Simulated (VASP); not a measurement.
Fe, 1 atom in the cell. The structure is cubic, space group Im-3m (No. 229). Conventional cell: a = 2.924 Å, b = 2.924 Å, c = 2.924 Å, α = 90.00°, β = 90.00°, γ = 90.00°. Fe (site symmetry m-3m) has 14 Fe at 2.53 to 2.92 Å within 3.3 Å. 

```yaml
Program: VASP 6.6.1
Task: single point
Functional: PBE
Potentials_or_basis: VASP PAW PBE potentials, release 64 (Fe)
Cutoff: 600 eV
k_mesh: 13 × 13 × 13
Occupations: fermi-dirac, width 0.15 eV
Spin: collinear spin, ferromagnetic start
Starting_moments: "[3.5] μB"
Dipole_correction: no
Further_INCAR_settings: ALGO = Normal; EDIFF = 1e-06; NBANDS = 14
```

Potentials or basis: VASP PAW PBE potentials, release 64 (Fe).

Run with:

```sh
$ cat potpaw_PBE.64/Fe/POTCAR > POTCAR
$ mpirun -np 1 vasp_std > vasp.out
```

Hardware: 1 thread of Intel Xeon 8481C, with other jobs on the host.

Q: Estimate the wall time of this run.

A: Run time: 31 s on 1 thread of Intel Xeon 8481C, with other jobs on the host, peak memory 0.15 GiB. Counts: scf iterations 13, k points 84.
